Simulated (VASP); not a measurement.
# HfGe in VASP: a series of runs, part 2 of 2

VASP 6.6.1. Earlier steps stand in the parts before.

### 5 Single point, PBE (atoms moved at random)

Input file INCAR:

```
PREC     = Accurate       # precision mode
ENCUT    = 520            # plane-wave cutoff, eV
EDIFF    = 1E-7           # SCF threshold, eV
ISMEAR   = -1             # smearing method
SIGMA    = 0.05           # smearing width, eV
LREAL    = F              # projectors in reciprocal space
LASPH    = T              # aspherical terms in the spheres
NELM     = 60             # most SCF steps
ALGO     = Normal         # electronic algorithm
ISIF     = 2              # what is computed and relaxed
LWAVE    = F              # write WAVECAR
LCHARG   = F              # write CHGCAR
GGA      = PE             # functional
NBANDS   = 19             # bands
```

Input file KPOINTS:

```
Automatic mesh
0
Gamma
  8 8 7
```

Input file POSCAR:

```
HfGe
1.0
    3.2196660000      0.0000000000      0.0000000000
    0.0000000000      3.2196660000      0.0000000000
    0.0000000000      0.0000000000      4.1084277000
Hf Ge
1 1
Direct
    0.5023330000      0.5062830000      0.0155640000
    0.0113240000      0.0115750000      0.0062720000
```

Potentials or basis: VASP PAW PBE potentials, release 64 (Hf_pv, Ge_d).

Launch:

```
> cat potpaw_PBE.64/Hf_pv/POTCAR potpaw_PBE.64/Ge_d/POTCAR > POTCAR
> mpirun -np 1 vasp_std > vasp.out
```

OUTCAR:

```text
PREC = Accurate
   ENCUT = 520
   EDIFF = 1E-7
   ISMEAR = -1
   LREAL = F
   LASPH = T
   NELM = 60
   ISIF = 2
   GGA = PE

 ion  position               nearest neighbor table
   1  0.502  0.506  0.016-   2 2.24   2 2.27   2 2.29   2 2.31
   2  0.011  0.012  0.006-   1 2.24   1 2.27   1 2.29   1 2.31

  LATTYP: Found a simple tetragonal cell.
 ALAT       =     3.2196660000
 C/A-ratio  =     1.2760415832

  Lattice vectors:

 A1 = (   3.2196660000,   0.0000000000,   0.0000000000)
 A2 = (   0.0000000000,   3.2196660000,   0.0000000000)
 A3 = (   0.0000000000,   0.0000000000,   4.1084277000)

Analysis of symmetry for initial positions (statically):
=====================================================================
 Subroutine PRICEL returns:
 Original cell was already a primitive cell.

 Routine SETGRP: Setting up the symmetry group for a
 simple tetragonal supercell.

 Subroutine GETGRP returns: Found  1 space group operations
 (whereof  1 operations were pure point group operations)
 out of a pool of 16 trial point group operations.

The static configuration has the point symmetry C_1 .

Analysis of symmetry for dynamics (positions and initial velocities):
=====================================================================
 Subroutine PRICEL returns:
 Original cell was already a primitive cell.

 Routine SETGRP: Setting up the symmetry group for a
 simple tetragonal supercell.

 Subroutine GETGRP returns: Found  1 space group operations
 (whereof  1 operations were pure point group operations)
 out of a pool of 16 trial point group operations.

The dynamic configuration has the point symmetry C_1 .

 Subroutine INISYM returns: Found  1 space group operations
 (whereof  1 operations are pure point group operations),
 and found     1 'primitive' translations

----------------------------------------------------------------------------------------

                                     Primitive cell

  volume of cell :      42.5890

  direct lattice vectors                    reciprocal lattice vectors
     3.219666000  0.000000000  0.000000000     0.310591223  0.000000000  0.000000000
     0.000000000  3.219666000  0.000000000     0.000000000  0.310591223  0.000000000
     0.000000000  0.000000000  4.108427700     0.000000000  0.000000000  0.243402117

  length of vectors
     3.219666000  3.219666000  4.108427700     0.310591223  0.310591223  0.243402117

  position of ions in fractional coordinates (direct lattice)
     0.502333000  0.506283000  0.015564000
     0.011324000  0.011575000  0.006272000

  ion indices of the primitive-cell ions
   primitive index   ion index
                 1           1
                 2           2

----------------------------------------------------------------------------------------

 KPOINTS: Automatic mesh

Automatic generation of k-mesh.
 Grid dimensions read from file:
 generate k-points for:    8    8    7

 Generating k-lattice:

  Cartesian coordinates                     Fractional coordinates (reciprocal lattice)
     0.038823903  0.000000000  0.000000000     0.125000000  0.000000000  0.000000000
     0.000000000  0.038823903  0.000000000     0.000000000  0.125000000  0.000000000
     0.000000000  0.000000000  0.034771731     0.000000000  0.000000000  0.142857143

  Length of vectors
     0.038823903  0.038823903  0.034771731

  Shift w.r.t. Gamma in fractional coordinates (k-lattice)
     0.000000000  0.000000000  0.000000000

 Subroutine IBZKPT returns following result:
 ===========================================

 Found    226 irreducible k-points:

 Following reciprocal coordinates:
            Coordinates               Weight
  0.000000  0.000000  0.000000      1.000000
  0.125000  0.000000  0.000000      2.000000
  0.000000  0.125000  0.000000      2.000000
  0.250000  0.000000  0.000000      2.000000
  0.000000  0.250000  0.000000      2.000000
  0.375000  0.000000  0.000000      2.000000
[... 16 lines left out ...]
 -0.250000  0.250000  0.000000      2.000000
  0.375000  0.250000  0.000000      2.000000
 [... further k-points ...]
   k-points           NKPTS =    226   k-points in BZ     NKDIM =    226   number of bands    NBANDS=     19
   number of dos      NEDOS =    301   number of ions     NIONS =      2
   total plane-waves  NPLWV =  18432
   dimension x,y,z NGX =    24 NGY =   24 NGZ =   32
   dimension x,y,z NGXF=    48 NGYF=   48 NGZF=   64
   ions per type =               1   1
   NGX,Y,Z   is equivalent  to a cutoff of  12.39, 12.39, 12.95 a.u.
   NGXF,Y,Z  is equivalent  to a cutoff of  24.78, 24.78, 25.90 a.u.
 SYSTEM =  unknown system
   PREC   = accura    normal or accurate (medium, high low for compatibility)
   ISTART =      0    job   : 0-new  1-cont  2-samecut
   ICHARG =      2    charge: 1-file 2-atom 10-const
   ISPIN  =      1    spin polarized calculation?
   LNONCOLLINEAR =      F non collinear calculations
   LSORBIT =      F    spin-orbit coupling
   LASPH  =      T    aspherical Exc in radial PAW
   ENCUT  =  520.0 eV  38.22 Ry    6.18 a.u.   5.99  5.99  7.64*2*pi/ulx,y,z
   NELM   =     60;   NELMIN=  2; NELMDL= -5     # of ELM steps
   EDIFF  = 0.1E-06   stopping-criterion for ELM
   LREAL  =      F    real-space projection
   EDIFFG = 0.1E-05   stopping-criterion for IOM
   NSW    =      0    number of steps for IOM
   IBRION =     -1    ionic relax: 0-MD 1-quasi-New 2-CG
   NFREE  =      0    steps in history (QN), initial steepest desc. (CG)
   ISIF   =      2    stress and relaxation
   ISYM   =      2    0-nonsym 1-usesym 2-fastsym
   POTIM  = 0.5000    time-step for ionic-motion
   TEBEG  =    0.0;   TEEND  =   0.0 temperature during run
   PSTRESS=    0.0 pullay stress
   NELECT =      24.0000    total number of electrons
   NUPDOWN=      -1.0000    fix difference up-down
   EMIN   =  10.00;   EMAX   =-10.00  energy-range for DOS
   EFERMI =   0.00;   METHOD = LEGACY
   ISMEAR =    -1;   SIGMA  =   0.05  broadening in eV -4-tet -1-fermi 0-gaus
   EFERMI_NEDOS =   21; number of points for ismear=-14 and -15
   IALGO  =     38    algorithm
   IMIX   =      4    mixing-type and parameters
     AMIX     =   0.40;   BMIX     =  1.00
     AMIX_MAG =   1.60;   BMIX_MAG =  1.00
  volume/ion in A,a.u.               =      21.29       143.70
  Fermi-wavevector in a.u.,A,eV,Ry     =   1.352216  2.555318 24.878100  1.828489
  Thomas-Fermi vector in A             =   2.479573
   LORBIT       =      0    0 simple, 1 ext, 2 COOP (PROOUT), +10 PAW based schemes
   GGA     = PE    functional components
[... 5 lines left out ...]
 non-spin polarized calculation
  energy-cutoff  :      520.00
  volume of cell :       42.59
 maximum number of plane-waves:      1176
   NGX = 11   NGY = 11   NGZ = 15

 number of electron      24.0000018 magnetization

 Free energy of the ion-electron system (eV)
  ---------------------------------------------------
  ext. energy  EPLUGINS =         0.00000000
  ---------------------------------------------------
  free energy    TOTEN  =       -10.38869186 eV

  energy without entropy =      -10.37444381  energy(sigma->0) =      -10.38156783

 E-fermi :   4.5649     XC(G=0): -10.4727

 val. band max:        4.5539011558   @ k =   0.5000  -0.3750   0.4286
 cond. band min:       4.5676428728   @ k =   0.0000   0.0000   0.0000
 fundamental gap:      0.0137417170
 Fermi energy:         4.5649133979

 k-point     1 :       0.0000    0.0000    0.0000
  band No.  band energies     occupation
      1     -25.6393      2.00000
      2     -25.1963      2.00000
      3     -25.1917      2.00000
      4     -19.1424      2.00000
      5     -19.0421      2.00000
      6     -18.9752      2.00000
[... 11 lines left out ...]
     18      13.8833      0.00000
     19      15.8558      0.00000

 k-point     2 :       0.1250    0.0000    0.0000
  band No.  band energies     occupation
      1     -25.6344      2.00000
      2     -25.2907      2.00000
      3     -25.2135      2.00000
      4     -19.0894      2.00000
      5     -19.0253      2.00000
      6     -18.9542      2.00000
[... 476 lines left out ...]
 k-point    24 :       0.3750    0.2500    0.0000
  band No.  band energies     occupation
      1     -25.6689      2.00000
      2     -25.5848      2.00000
      3     -25.4634      2.00000
      4     -19.0007      2.00000
      5     -18.9399      2.00000
      6     -18.9294      2.00000
[... 11 lines left out ...]
     18      13.0854      0.00000
     19      14.9712      0.00000

 [... further k-points ...]
[... 5 lines left out ...]
  --------------------------------------------------------------------------------------
  -------------------------------------------------------------------------------------
  Total       24.6379313     24.6791301     -0.4410371      0.0826305      0.0261710      0.0443490
  in kB      926.8672358    928.4171172    -16.5916064      3.1085185      0.9845388      1.6683872
  external PRESSURE =     612.8975822 kB  Pullay stress =       0.0000000 kB

 VOLUME and BASIS-vectors are now :
 -----------------------------------------------------------------------------
  energy-cutoff  :      520.00
  volume of cell :       42.59
      direct lattice vectors                 reciprocal lattice vectors
     3.219666000  0.000000000  0.000000000     0.310591223  0.000000000  0.000000000
     0.000000000  3.219666000  0.000000000     0.000000000  0.310591223  0.000000000
     0.000000000  0.000000000  4.108427700     0.000000000  0.000000000  0.243402117

 POSITION                                       TOTAL-FORCE (eV/Angst)
 -----------------------------------------------------------------------------------
      1.61734      1.63006      0.06394         1.176631      0.693252      0.414815
      0.03646      0.03727      0.02577        -1.176631     -0.693252     -0.414815
 -----------------------------------------------------------------------------------
    total drift:                               -0.000337     -0.000319     -0.000200

  FREE ENERGIE OF THE ION-ELECTRON SYSTEM (eV)
  ---------------------------------------------------
  free  energy   TOTEN  =       -10.3886918590 eV

  energy  without entropy=      -10.3744438109  energy(sigma->0) =      -10.38156783
```

Wall time 48 s (1 thread of Intel Xeon 6975P-C (Granite Rapids), shared host); peak memory 0.3 GiB.

Results:

| Quantity | Value |
| --- | --- |
| Free energy | -10.3887 eV |
| Pressure | 61.3 GPa |
| Largest force | 1.427 eV/Å |
| Band gap on the k mesh | zero (band 12 reaches 7.15 eV, above the bottom of band 13 at 3.96 eV) |

Forces in eV/Å, atoms in the order of the input:
```
Hf   1.177  0.693  0.415
Ge  -1.177 -0.693 -0.415
```

Stress tensor (GPa, compression positive):
```
92.69  0.31  0.17
 0.31 92.84  0.10
 0.17  0.10 -1.66
```

Caveat: the cell differs from its parent crystal (atoms moved at random); spin-orbit coupling is left out, which moves the levels of the heavy elements; forces of over 1 eV/Å act on the atoms, so gaps and moduli don't describe the material at rest.

### 6 Summary

| cell | gap on the mesh (eV) | pressure (GPa) |
| --- | --- | --- |
| a = 3.241, b = 3.241, c = 4.136 Å, 2 atoms | none | 56.5 |
| a = 3.262, b = 3.262, c = 4.162 Å, 2 atoms | none | 51.9 |
| a = 3.283, b = 3.283, c = 4.189 Å, 2 atoms | none | 47.7 |
| a = 3.220, b = 3.220, c = 4.108 Å, 2 atoms | none | 61.3 |

Alike in all rows: task single point; level PBE; potentials or basis VASP PAW PBE potentials, release 64 (Hf_pv, Ge_d); no spin polarisation; k mesh 8 × 8 × 7; cutoff (eV) 520; smearing fermi-dirac 0.05 eV.

Caveats: spin-orbit coupling is left out, which moves the levels of the heavy elements; forces of over 1 eV/Å act on the atoms, so gaps and moduli don't describe the material at rest (some runs).

Absolute energies hang on the potentials; compare differences alone.
